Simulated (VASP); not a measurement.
# TiB2 (AlB2 type) (P6/mmm) in VASP: single point with r2SCAN

Aim: the single point of TiB2 (AlB2 type) with r2SCAN.

Everything below comes from runs of VASP 6.6.1. Logs are shortened: lines on timing, memory, paths and dates and some standing lists are left out, and cuts for length are marked.

## (1) The cell of the first run

The structure is hexagonal, space group P6/mmm (No. 191). The conventional cell has a = 2.745 Å, b = 2.745 Å, c = 2.818 Å, α = 90.00°, β = 90.00°, γ = 120.00°. Within 2.9 Å of Ti (site symmetry 6/mmm) lie 12 B at 2.12 Å and 8 Ti at 2.74 to 2.82 Å. Within 2.2 Å of B (site symmetry -6m2) lie 3 B at 1.58 Å and 6 Ti at 2.12 Å.

## (2) Single point, r2SCAN (6.13 Å³/atom)

POSCAR reads:

```
TiB2
1.0
    2.7446612370      0.0000000000      0.0000000000
   -1.3723306185      2.3769463561      0.0000000000
    0.0000000000      0.0000000000      2.8182286772
Ti B
1 2
Direct
    0.0000000000      0.0000000000      0.0000000000
    0.3333333333      0.6666666667      0.5000000000
    0.6666666667      0.3333333333      0.5000000000
```

INCAR.step1 reads:

```
SYSTEM = TiB2
PREC = Accurate
ENCUT = 550
ISMEAR = -1
SIGMA = 0.08
LREAL = .FALSE.
LASPH = .TRUE.
NELM = 120
NBANDS = 16
GGA = PE
ALGO = Normal
EDIFF = 1E-5
LWAVE = .TRUE.
LCHARG = .FALSE.
GGA_COMPAT = .FALSE.
```

INCAR.step2 reads:

```
SYSTEM = TiB2
PREC = Accurate
ENCUT = 550
EDIFF = 1E-6
ISMEAR = -1
SIGMA = 0.08
LREAL = .FALSE.
LASPH = .TRUE.
NELM = 120
ALGO = Normal
ISIF = 2
LWAVE = .FALSE.
LCHARG = .TRUE.
METAGGA = R2SCAN
LMIXTAU = .TRUE.
LELF = .TRUE.
LVHAR = .TRUE.
NBANDS = 16
ISTART = 1
GGA_COMPAT = .FALSE.
```

KPOINTS reads:

```
regular mesh
0
G
  12 12 10
  0 0 0
```

Potentials or basis: VASP PAW PBE potentials, release 64 (Ti_sv, B).

Command:

```bash
$ cat potpaw_PBE.64/Ti_sv/POTCAR potpaw_PBE.64/B/POTCAR > POTCAR
$ cp INCAR.step1 INCAR
$ mpirun -np 1 vasp_std > vasp.out
$ cp INCAR.step2 INCAR
$ mpirun -np 1 vasp_std > vasp.out
```

OUTCAR:

```text
SYSTEM = TiB2
   PREC = Accurate
   ENCUT = 550
   EDIFF = 1E-6
   ISMEAR = -1
   LREAL = .FALSE.
   LASPH = .TRUE.
   NELM = 120
   ISIF = 2
   METAGGA = R2SCAN
   ISTART = 1

 ion  position               nearest neighbor table
   1  0.000  0.000  0.000-   2 2.12   3 2.12   2 2.12   3 2.12   3 2.12   3 2.12   2 2.12   2 2.12
                             3 2.12   3 2.12   2 2.12   2 2.12
   2  0.333  0.667  0.500-   3 1.58   3 1.58   3 1.58   1 2.12   1 2.12   1 2.12   1 2.12   1 2.12
                             1 2.12
   3  0.667  0.333  0.500-   2 1.58   2 1.58   2 1.58   1 2.12   1 2.12   1 2.12   1 2.12   1 2.12
                             1 2.12

  LATTYP: Found a hexagonal cell.
 ALAT       =     2.7446612370
 C/A-ratio  =     1.0268038325

  Lattice vectors:

 A1 = (   2.7446612370,   0.0000000000,   0.0000000000)
 A2 = (  -1.3723306185,   2.3769463561,   0.0000000000)
 A3 = (   0.0000000000,   0.0000000000,   2.8182286772)

Analysis of symmetry for initial positions (statically):
=====================================================================
 Subroutine PRICEL returns:
 Original cell was already a primitive cell.

 Routine SETGRP: Setting up the symmetry group for a
 hexagonal supercell.

 Subroutine GETGRP returns: Found 24 space group operations
 (whereof 24 operations were pure point group operations)
 out of a pool of 24 trial point group operations.

The static configuration has the point symmetry D_6h.

Analysis of symmetry for dynamics (positions and initial velocities):
=====================================================================
 Subroutine PRICEL returns:
 Original cell was already a primitive cell.

 Routine SETGRP: Setting up the symmetry group for a
 hexagonal supercell.

 Subroutine GETGRP returns: Found 24 space group operations
 (whereof 24 operations were pure point group operations)
 out of a pool of 24 trial point group operations.

The dynamic configuration has the point symmetry D_6h.

 Subroutine INISYM returns: Found 24 space group operations
 (whereof 24 operations are pure point group operations),
 and found     1 'primitive' translations

----------------------------------------------------------------------------------------

                                     Primitive cell

  volume of cell :      18.3859

  direct lattice vectors                    reciprocal lattice vectors
     2.744661237  0.000000000  0.000000000     0.364343689  0.210353927  0.000000000
    -1.372330618  2.376946356  0.000000000     0.000000000  0.420707854  0.000000000
     0.000000000  0.000000000  2.818228677     0.000000000  0.000000000  0.354832810

  length of vectors
     2.744661237  2.744661237  2.818228677     0.420707854  0.420707854  0.354832810

  position of ions in fractional coordinates (direct lattice)
     0.000000000  0.000000000  0.000000000
     0.333333333  0.666666667  0.500000000
     0.666666667  0.333333333  0.500000000

  ion indices of the primitive-cell ions
   primitive index   ion index
                 1           1
                 2           2
                 3           3

----------------------------------------------------------------------------------------

 KPOINTS: regular mesh

Automatic generation of k-mesh.
 Grid dimensions read from file:
 generate k-points for:   12   12   10

 Generating k-lattice:

  Cartesian coordinates                     Fractional coordinates (reciprocal lattice)
     0.030361974  0.017529494  0.000000000     0.083333333 -0.000000000  0.000000000
     0.000000000  0.035058988  0.000000000     0.000000000  0.083333333  0.000000000
     0.000000000  0.000000000  0.035483281     0.000000000  0.000000000  0.100000000

  Length of vectors
     0.035058988  0.035058988  0.035483281

  Shift w.r.t. Gamma in fractional coordinates (k-lattice)
     0.000000000  0.000000000  0.000000000

 Subroutine IBZKPT returns following result:
 ===========================================

 Found    114 irreducible k-points:

 Following reciprocal coordinates:
            Coordinates               Weight
  0.000000  0.000000  0.000000      1.000000
  0.083333  0.000000  0.000000      6.000000
  0.166667  0.000000  0.000000      6.000000
  0.250000  0.000000  0.000000      6.000000
  0.333333  0.000000  0.000000      6.000000
  0.416667  0.000000  0.000000      6.000000
[... 16 lines left out ...]
  0.250000  0.000000  0.100000     12.000000
  0.333333  0.000000  0.100000     12.000000
 [... further k-points ...]
   k-points           NKPTS =    114   k-points in BZ     NKDIM =    114   number of bands    NBANDS=     16
   number of dos      NEDOS =    301   number of ions     NIONS =      3
   total plane-waves  NPLWV =  13824
   dimension x,y,z NGX =    24 NGY =   24 NGZ =   24
   dimension x,y,z NGXF=    48 NGYF=   48 NGZF=   48
   ions per type =               1   2
   NGX,Y,Z   is equivalent  to a cutoff of  14.54, 14.54, 14.16 a.u.
   NGXF,Y,Z  is equivalent  to a cutoff of  29.07, 29.07, 28.31 a.u.
 SYSTEM =  TiB2
   PREC   = accura    normal or accurate (medium, high low for compatibility)
   ISTART =      1    job   : 0-new  1-cont  2-samecut
   ICHARG =      0    charge: 1-file 2-atom 10-const
   ISPIN  =      1    spin polarized calculation?
   LNONCOLLINEAR =      F non collinear calculations
   LSORBIT =      F    spin-orbit coupling
   LASPH  =      T    aspherical Exc in radial PAW
   ENCUT  =  550.0 eV  40.42 Ry    6.36 a.u.   5.25  5.25  5.39*2*pi/ulx,y,z
   NELM   =    120;   NELMIN=  2; NELMDL=  0     # of ELM steps
   EDIFF  = 0.1E-05   stopping-criterion for ELM
   LREAL  =      F    real-space projection
   EDIFFG = 0.1E-04   stopping-criterion for IOM
   NSW    =      0    number of steps for IOM
   IBRION =     -1    ionic relax: 0-MD 1-quasi-New 2-CG
   NFREE  =      0    steps in history (QN), initial steepest desc. (CG)
   ISIF   =      2    stress and relaxation
   ISYM   =      2    0-nonsym 1-usesym 2-fastsym
   POTIM  = 0.5000    time-step for ionic-motion
   TEBEG  =    0.0;   TEEND  =   0.0 temperature during run
   PSTRESS=    0.0 pullay stress
   NELECT =      18.0000    total number of electrons
   NUPDOWN=      -1.0000    fix difference up-down
   EMIN   =  10.00;   EMAX   =-10.00  energy-range for DOS
   EFERMI =   0.00;   METHOD = LEGACY
   ISMEAR =    -1;   SIGMA  =   0.08  broadening in eV -4-tet -1-fermi 0-gaus
   EFERMI_NEDOS =   21; number of points for ismear=-14 and -15
   IALGO  =     38    algorithm
   IMIX   =      4    mixing-type and parameters
     AMIX     =   0.40;   BMIX     =  1.00
     AMIX_MAG =   1.60;   BMIX_MAG =  1.00
  volume/ion in A,a.u.               =       6.13        41.36
  Fermi-wavevector in a.u.,A,eV,Ry     =   1.625565  3.071872 35.952851  2.642460
  Thomas-Fermi vector in A             =   2.718667
   LORBIT       =      0    0 simple, 1 ext, 2 COOP (PROOUT), +10 PAW based schemes
   METAGGA = R2SCAN    functional components
   LHFCALC =     F    Hartree Fock is set to
   AEXX    =    0.0000 exact exchange contribution
   IVDW    =     0    specifies the selected vdW correction
   LEPSILON=     F    determine dielectric tensor
   LRPA    =     F    only Hartree local field effects (RPA)
 non-spin polarized calculation
  energy-cutoff  :      550.00
  volume of cell :       18.39
 maximum number of plane-waves:       550
 NGX is ok and might be reduce to    24
   NGX = 11   NGY = 11   NGZ = 11

 number of electron      17.9999999 magnetization

 Free energy of the ion-electron system (eV)
  ---------------------------------------------------
  ext. energy  EPLUGINS =         0.00000000
  ---------------------------------------------------
  free energy    TOTEN  =       -28.19223805 eV

  energy without entropy =      -28.18730255  energy(sigma->0) =      -28.18977030

 E-fermi :  14.1518     XC(G=0): -15.6891

 val. band max:       14.0713743870   @ k =   0.0833   0.0000   0.3000
 cond. band min:      14.2197108694   @ k =   0.1667   0.1667   0.2000
 fundamental gap:      0.1483364824
 Fermi energy:        14.1518458582

 k-point     1 :       0.0000    0.0000    0.0000
  band No.  band energies     occupation
      1     -44.3063      2.00000
      2     -19.6291      2.00000
      3     -19.0558      2.00000
      4     -19.0558      2.00000
      5      -1.9547      2.00000
      6      10.2064      2.00000
[... 8 lines left out ...]
     15      21.5634      0.00000
     16      23.5196      0.00000

 k-point     2 :       0.0833    0.0000    0.0000
  band No.  band energies     occupation
      1     -44.2927      2.00000
      2     -19.6137      2.00000
      3     -19.1449      2.00000
      4     -19.0748      2.00000
      5      -1.7693      2.00000
      6       9.7969      2.00000
[... 8 lines left out ...]
     15      22.9538      0.00000
     16      24.0916      0.00000

 k-point     3 :       0.1667    0.0000    0.0000
  band No.  band energies     occupation
      1     -44.2554      2.00000
      2     -19.5714      2.00000
      3     -19.3831      2.00000
      4     -19.1265      2.00000
      5      -1.2387      2.00000
      6       8.7612      2.00000
[... 8 lines left out ...]
     15      25.1997      0.00000
     16      25.4319      0.00000

 k-point     4 :       0.2500    0.0000    0.0000
  band No.  band energies     occupation
      1     -44.2039      2.00000
      2     -19.6976      2.00000
      3     -19.5131      2.00000
      4     -19.1963      2.00000
      5      -0.4268      2.00000
      6       7.4444      2.00000
[... 8 lines left out ...]
     15      25.3637      0.00000
     16      27.5970      0.00000
[... 324 lines left out ...]
 k-point    22 :       0.1667    0.0000    0.1000
  band No.  band energies     occupation
      1     -44.2469      2.00000
      2     -19.6585      2.00000
      3     -19.3718      2.00000
      4     -19.1180      2.00000
      5      -1.0259      2.00000
      6       8.8210      2.00000
[... 8 lines left out ...]
     15      24.9222      0.00000
     16      25.2898      0.00000

 k-point    23 :       0.2500    0.0000    0.1000
  band No.  band energies     occupation
      1     -44.1956      2.00000
      2     -19.6904      2.00000
      3     -19.5908      2.00000
      4     -19.1870      2.00000
      5      -0.2423      2.00000
      6       7.4274      2.00000
[... 8 lines left out ...]
     15      25.6914      0.00000
     16      27.7566      0.00000

 k-point    24 :       0.3333    0.0000    0.1000
  band No.  band energies     occupation
      1     -44.1437      2.00000
      2     -19.9876      2.00000
      3     -19.5329      2.00000
      4     -19.2551      2.00000
      5       0.7380      2.00000
      6       5.9903      2.00000
[... 8 lines left out ...]
     15      26.1091      0.00000
     16      28.0494      0.00000

 [... further k-points ...]

------------------------ aborting loop because EDIFF is reached ----------------------------------------

  FORCE on cell =-STRESS in cart. coord.  units (eV):
  Direction    XX          YY          ZZ          XY          YZ          ZX
  --------------------------------------------------------------------------------------
  -------------------------------------------------------------------------------------
  Total       18.4422575     18.4422575     18.4686415      0.0000000      0.0000000      0.0000000
  in kB     1607.0903936   1607.0903937   1609.3895367      0.0000000      0.0000000      0.0000000
  external PRESSURE =    1607.8567747 kB  Pullay stress =       0.0000000 kB

 VOLUME and BASIS-vectors are now :
 -----------------------------------------------------------------------------
  energy-cutoff  :      550.00
  volume of cell :       18.39
      direct lattice vectors                 reciprocal lattice vectors
     2.744661237  0.000000000  0.000000000     0.364343689  0.210353927  0.000000000
    -1.372330618  2.376946356  0.000000000     0.000000000  0.420707854  0.000000000
     0.000000000  0.000000000  2.818228677     0.000000000  0.000000000  0.354832810

 POSITION                                       TOTAL-FORCE (eV/Angst)
 -----------------------------------------------------------------------------------
      0.00000      0.00000      0.00000        -0.000000      0.000000      0.000000
     -0.00000      1.58463      1.40911        -0.000000     -0.000000      0.000000
      1.37233      0.79232      1.40911         0.000000      0.000000      0.000000
 -----------------------------------------------------------------------------------
    total drift:                               -0.000000      0.000000      0.000000

  FREE ENERGIE OF THE ION-ELECTRON SYSTEM (eV)
  ---------------------------------------------------
  free  energy   TOTEN  =       -28.1922380498 eV

  energy  without entropy=      -28.1873025522  energy(sigma->0) =      -28.18977030
```

Run time: 1.8 min. Hardware: 1 thread of Intel Xeon 8481C, shared host; peak memory 0.17 GiB.

What came out:

| Item | Value |
| --- | --- |
| Free energy | -28.1922 eV |
| Pressure | 160.8 GPa |
| Band gap on the k mesh | zero (bands 9 and 10 overlap by 1.10 eV) |

Stress tensor (GPa, compression positive):
```
160.71   0.00   0.00
  0.00 160.71   0.00
  0.00   0.00 160.94
```

Levels at points of the mesh, in eV from the Fermi level:
```
           k point  band 7  band 8  band 9  band 10  band 11  band 12
(0.00, 0.00, 0.00)   -3.95   -3.11   -1.91     3.21     3.21     6.16
(0.50, 0.00, 0.00)   -4.27   -4.03   -3.48     2.29     4.33     4.91
(0.00, 0.00, 0.50)   -0.78   -0.78   -0.66    -0.66     0.65     0.65
(0.50, 0.00, 0.50)   -6.57   -5.46   -3.20     4.59     4.73     7.59
```

Caveat: the cell stands under pressure; the PAW data sets were made with another functional, which shifts forces and pressure a little.

The gap in the log of VASP goes by the Fermi energy; the results here count the filled bands.